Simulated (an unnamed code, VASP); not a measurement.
Two plane-wave programs on Hf2S

```
Hf S
1.0
    -3.34653    0.00000    0.00000
    -1.67327   -2.89818    0.00000
     0.00000    0.00000   13.66424
Hf S
4 2
Direct
  0.66667 0.66667 0.34027
  0.33333 0.33333 0.76709
  0.66667 0.66667 0.08654
  0.33333 0.33333 0.51336
  0.00000 0.00000 0.21341
  0.00000 0.00000 0.64022
```

Alike in both runs: task single point; functional PBEsol; k mesh 16 × 16 × 4; occupations gaussian, width 0.15 eV; no spin polarisation.

|  | VASP | unnamed code |
| --- | --- | --- |
| version | VASP 6.6.1 | unnamed code |
| potentials or method | VASP PAW PBE potentials, release 64 (Hf_pv, S) | scalar-relativistic, plane waves, PAW |
| plane-wave cutoff (eV) | 520 | 420 |
| valence electrons in the cell | 52 | 116 |

```tsv
	VASP	unnamed code	unnamed code less VASP
gap on the k mesh at the Fermi level (eV)	none	none	-
pressure (GPa)	-6.1	-5.7	+0.41
traceless stress, the component that is largest in VASP (GPa)	0.42	0.39	-0.035
rms of the force components (eV/Å)	0.165	0.175	+0.0099
```

VASP's potentials were made for PBE, not for PBEsol. Atom by atom the forces differ by 0.016 eV/Å (rms over components). A gap of «none» marks a metal or a gap that the smearing closes. With one functional, cell and mesh, what is left measures potentials, basis and numerics. VASP's potentials hold 52 valence electrons a cell and the unnamed code's 116, so a difference there can come from the potentials and not from the codes.

Neither program's run includes spin-orbit coupling.

Time and hardware:

- unnamed code: 13 s of wall time on 2 threads of an Intel Xeon 6975P-C (Granite Rapids), started by `dft run input.yaml --threads 2 --pin off --max-ram 5120MiB --backend cpu --events-out ev --progress --plain --runs-dir out`.

Each time is that of a single run on a host shared with other jobs, which can slow it. A run may also have computed things that aren't shown. The unnamed code was a development build.
